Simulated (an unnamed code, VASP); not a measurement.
## MnSi6 in VASP and in the unnamed code

The input INCAR:

```
PREC     = Accurate       # precision mode
ENCUT    = 600            # plane-wave cutoff, eV
EDIFF    = 1E-6           # SCF threshold, eV
ISMEAR   = 0              # smearing method
SIGMA    = 0.1            # smearing width, eV
LREAL    = False          # projectors in reciprocal space
LASPH    = True           # aspherical terms in the spheres
NELM     = 150            # most SCF steps
ALGO     = Normal         # electronic algorithm
ISIF     = 3              # what is computed and relaxed
LWAVE    = False          # write WAVECAR
LCHARG   = False          # write CHGCAR
ISPIN    = 2              # spin polarisation
MAGMOM   = 4 0 0 0 0 0 0  # initial moments
LORBIT   = 11             # projections on sites
LMAXMIX  = 4              # l up to which the mixer works
GGA      = PE             # functional
IBRION   = 2              # ionic algorithm
NSW      = 90             # ionic steps
EDIFFG   = -0.04          # ionic threshold
```

File KPOINTS:

```
regular mesh
0
Gamma
  4 4 4
```

Contents of POSCAR:

```
MnSi6
1.0
    4.6666436900      0.0000000000      0.0000000000
    0.0000000000      4.6666436900      0.0000000000
    0.0000000000      0.0000000000      4.6666436900
Mn Si
1 6
Direct
    0.0000000000      0.0000000000      0.0000000000
    0.8011341100      0.5000000000      0.5000000000
    0.1988658900      0.5000000000      0.5000000000
    0.5000000000      0.5000000000      0.8011341100
    0.5000000000      0.5000000000      0.1988658900
    0.5000000000      0.1988658900      0.5000000000
    0.5000000000      0.8011341100      0.5000000000
```

Input for the unnamed code:

```yaml
crystal:
  lattice:
    - [4.66664369, 0.0, 0.0]
    - [0.0, 4.66664369, 0.0]
    - [0.0, 0.0, 4.66664369]
  atoms:
    - { symbol: Mn, position: [0.0, 0.0, 0.0], spin: 4.0 }
    - { symbol: Si, position: [0.80113411, 0.5, 0.5] }
    - { symbol: Si, position: [0.19886589, 0.5, 0.5] }
    - { symbol: Si, position: [0.5, 0.5, 0.80113411] }
    - { symbol: Si, position: [0.5, 0.5, 0.19886589] }
    - { symbol: Si, position: [0.5, 0.19886589, 0.5] }
    - { symbol: Si, position: [0.5, 0.80113411, 0.5] }
basis:
  ecutwfc: 420
kpoints:
  mp_grid: { grid: [4, 4, 4] }
hamiltonian:
  xc: pbe
scf:
  occupations: { method: gaussian, width: 0.1 }
  lower_state_search: "off"
output:
  forces: true
  stress: true
  eigenvalues: true
  populations: true
magnetization:
  spin_polarized: true
relax:
  adjacent_minimum: "off"
  f_tol: 0.04
  max_steps: 70
  cell: { stress_tol: 0.4 }
```

Change from the starting cell: species swapped into the YB6 type (Pm-3m, No. 221).

Alike in both runs: task relaxation of cell and atoms; functional PBE; k mesh 4 × 4 × 4; occupations gaussian, width 0.1 eV; collinear spin.

|  | VASP | unnamed code |
| --- | --- | --- |
| version | VASP 6.6.1 | unnamed code |
| potentials or method | VASP PAW PBE potentials, release 64 (Mn_pv, Si), cutoff 600 eV | scalar-relativistic, plane waves, PAW |
| valence electrons in the cell | 37 | 39 |

|  | VASP | unnamed code | unnamed code less VASP |
| --- | --- | --- | --- |
| gap on the k mesh at the Fermi level, each at its own relaxed structure (eV) | none | none | - |
| net moment per atom (μB) | 0.69 | 0.69 | +0.001 |
| size of the moment on the site where the two differ most (μB) | 4.58 | 5.00 | +0.417 |
| relaxed volume (Å³/atom) | 27.39 | 27.55 | +0.157 |
| relaxed length of the cell vector where the two differ most in proportion (Å) | 5.766 | 5.777 | +0.0110 |

Site moments also hang on the region over which each program counts them. A gap of «none» marks a metal or a gap that the smearing closes. VASP's potentials hold 37 valence electrons a cell and the unnamed code's 39, so a difference there can come from the potentials and not from the codes.

Noted on VASP's run: the volume moved by over 15 %.

Time and hardware:

|  | VASP | unnamed code |
| --- | --- | --- |
| wall time | not given | 59 s |
| run on | 1 core | 1 thread |
| processor | Intel Xeon 6975P-C (Granite Rapids) | Arm Neoverse V2 |
| launch command | `mpirun -np 1 vasp_std > vasp.out` | `dft run input.yaml --threads 1 --pin off --max-ram 2048MiB --backend cpu --events-out ev --progress --plain --runs-dir out` |

Each run was timed once on a shared host, so it is rough. The unnamed code's time covers its whole relaxation, of 11 steps. The unnamed code was a development build. These times show the scale of the cost.
